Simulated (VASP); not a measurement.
Runs of VASP 6.6.1 on InSb. The structure is that of space group Immm (No. 71), or close to it. The cells are those of the table. 

```csv
cell,smearing,gap on the mesh (eV),pressure (GPa)
"a = 5.582, b = 6.076, c = 3.268 Å, 4 atoms",gaussian 0.05 eV,none,(b)
"a = 5.620, b = 6.117, c = 3.290 Å, 4 atoms",methfessel-paxton 0.15 eV,none,0.0
"a = 5.693, b = 6.175, c = 3.346 Å, 4 atoms",gaussian 0.05 eV,none,(a)
"a = 5.539, b = 6.043, c = 3.244 Å, 4 atoms",gaussian 0.05 eV,none,2.1
"a = 5.657, b = 6.158, c = 3.312 Å, 4 atoms",gaussian 0.05 eV,none,-0.9
```

Alike in all rows: task single point; level PBE; potentials or basis VASP PAW PBE potentials, release 64 (In_d, Sb); no spin polarisation; k mesh 6 × 6 × 10; cutoff (eV) 520.

Problem. Estimate the missing entries.

Solution. (a) -1.7; (b) 0.9.

Caveats: spin-orbit coupling is left out, which moves the levels of the heavy elements.

A k mesh can miss the band edges, and the runs leave out spin-orbit coupling on In, Sb.

A gap of «none» marks levels without a gap at the run's occupations.

Time and hardware: 5 timed runs behind this (PBE single point; inputs of 4 atoms) took 4.3 to 8.3 min of wall time each (median 5.7 min), on one MPI rank of virtual AMD Turin. Launch command: `mpirun -np 1 vasp_std > vasp.out`. The hosts were shared, so the times are rough.
